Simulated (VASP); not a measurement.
MoSeO: relaxation of cell and atoms with LDA

System: MoSeO, a slab with vacuum.

```xyz
3
Lattice="3.0674 0.0000 0.0000 -1.5337 2.6565 0.0000 0.0000 0.0000 30.1550" Properties=species:S:1:pos:R:3 pbc="T T T"
Mo    0.0000    1.7710    9.2197
O     1.5337    0.8855   10.3306
Se    1.5337    0.8855    7.4497
```

```json
{
 "Program": "VASP 6.6.1",
 "Task": "relaxation of cell and atoms",
 "Functional": "LDA",
 "Potentials or basis": "VASP PAW LDA potentials, release 64 (Mo_sv, O, Se)",
 "Cutoff": "700 eV",
 "k mesh": "12 × 12 × 1",
 "Occupations": "fermi-dirac, width 0.02 eV",
 "Spin": "no spin polarisation",
 "Dipole correction": "yes",
 "Further INCAR settings": "ALGO = Normal; EDIFF = 1e-07; NELMDL = -8; IBRION = 2; EDIFFG = -0.005; NSW = 80; ISIF = 3"
}
```

| Property | Result |
| --- | --- |
| Relaxed cell | a = 3.014 Å, b = 3.014 Å, c = 30.155 Å, α = 90.00°, β = 90.00°, γ = 120.00° |
| Space group after relaxing (to 0.1 Å) | P3m1 (No. 156) |
| Energy gained by relaxing | 18.9 meV/atom |
| Ionic steps | 13 |
| Band gap on the k mesh | 0.87 eV (least direct gap 2.11 eV) |

Step by step:
| step | energy change (eV) | largest force (eV/Å) | pressure (GPa) | volume (Å³) |
| --- | --- | --- | --- | --- |
| 1 | 0.0000 | 0.7539 | -1.53 | 245.72 |
| 2 | 0.0620 | 1.2761 | 2.58 | 225.74 |
| 3 | -0.0566 | 0.0487 | -0.05 | 237.26 |
| 4 | -0.0566 | 0.0449 | -0.02 | 237.09 |
| 5 | -0.0566 | 0.0463 | 0.00 | 237.11 |
| 6 | -0.0566 | 0.0110 | -0.01 | 237.10 |
| 7 | -0.0566 | 0.0070 | -0.01 | 237.20 |
| 8 | -0.0566 | 0.0063 | -0.01 | 237.22 |
| 9 | -0.0566 | 0.0052 | -0.02 | 237.24 |
| 10 | -0.0566 | 0.0056 | -0.02 | 237.23 |
| 11 | -0.0566 | 0.0059 | -0.02 | 237.22 |
| 12 | -0.0566 | 0.0054 | 0.00 | 237.20 |
| 13 | -0.0566 | 0.0011 | -0.01 | 237.21 |

Final structure:
```yaml
crystal:
  lattice:
    - [3.01386, 0.00000, 0.00000]
    - [-1.50693, 2.61008, 0.00000]
    - [0.00000, 0.00000, 30.15497]
  atoms:
    - { symbol: Mo, position: [0.33333, 0.66667, 0.30584] }
    - { symbol: O, position: [0.66667, 0.33333, 0.34205] }
    - { symbol: Se, position: [0.66667, 0.33333, 0.24748] }
```

Levels at points of the mesh, in eV from the valence-band top:
```
           k point  band 10  band 11  band 12  band 13  band 14  band 15  band 16  band 17
(0.00, 0.00, 0.00)    -3.94    -1.73    -1.73     0.00     2.14     2.14     3.11     3.11
(0.50, 0.00, 0.00)    -4.94    -3.03    -1.78    -1.16     1.41     2.01     2.95     3.91
```

Wall time 10 min on 1 thread of Intel(R) Xeon(R) 6975P-C (Granite Rapids), with other jobs on the host, peak memory 0.53 GiB.

Caveat: the relaxation moved the vacuum too, so the length across it says nothing of the material.
